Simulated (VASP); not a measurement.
Here is a VASP 6.6.1 calculation.

The input INCAR:

```
SYSTEM = FeRu
ALGO = Normal
EDIFF = 1E-6
ENCUT = 690
GGA = CA
GGA_COMPAT = .FALSE.
ISIF = 2
ISMEAR = -1
LASPH = .TRUE.
LCHARG = .TRUE.
LDAU = .TRUE.
LDAUJ = 0 0
LDAUL = 2 -1
LDAUPRINT = 1
LDAUTYPE = 2
LDAUU = 6 0
LELF = .TRUE.
LMAXMIX = 4
LREAL = .FALSE.
LVHAR = .TRUE.
LWAVE = .FALSE.
NBANDS = 23
NELM = 200
PREC = Accurate
SIGMA = 0.05
```

File KPOINTS:

```
k-points
0
G
  12 12 7
  0 0 0
```

File POSCAR:

```
FeRu
1.0
    2.6428014205      0.0000000000      0.0000000000
   -1.3214007102      2.2887331673      0.0000000000
    0.0000000000      0.0000000000      4.0702270000
Fe Ru
1 1
Direct
    0.0000000000      0.0000000000      0.5000000000
    0.6666666667      0.3333333333      0.0000000000
```

Potentials or basis: VASP PAW LDA potentials, release 64 (Fe_sv, Ru_sv).

The run is started by

```sh
$ cat potpaw_LDA.64/Fe_sv/POTCAR potpaw_LDA.64/Ru_sv/POTCAR > POTCAR
$ mpirun -np 1 vasp_std > vasp.out
```

(1) What does it give for the pressure?

(2) Predict the band gap on the k mesh.

Answers

(1) -20.6 GPa.

(2) zero (bands 16 and 17 overlap by 2.06 eV).

Caveat: the cell stands under tension; the run has no spin polarisation; U without spin polarisation on a metal has little footing; the U is typed as a test and isn't derived for this compound.

Timing: the LDA+U single point behind this (2 atoms in its input) took 33 s (wall time) on one MPI rank of Intel Xeon 6975P-C (Granite Rapids). The host was shared with other jobs.
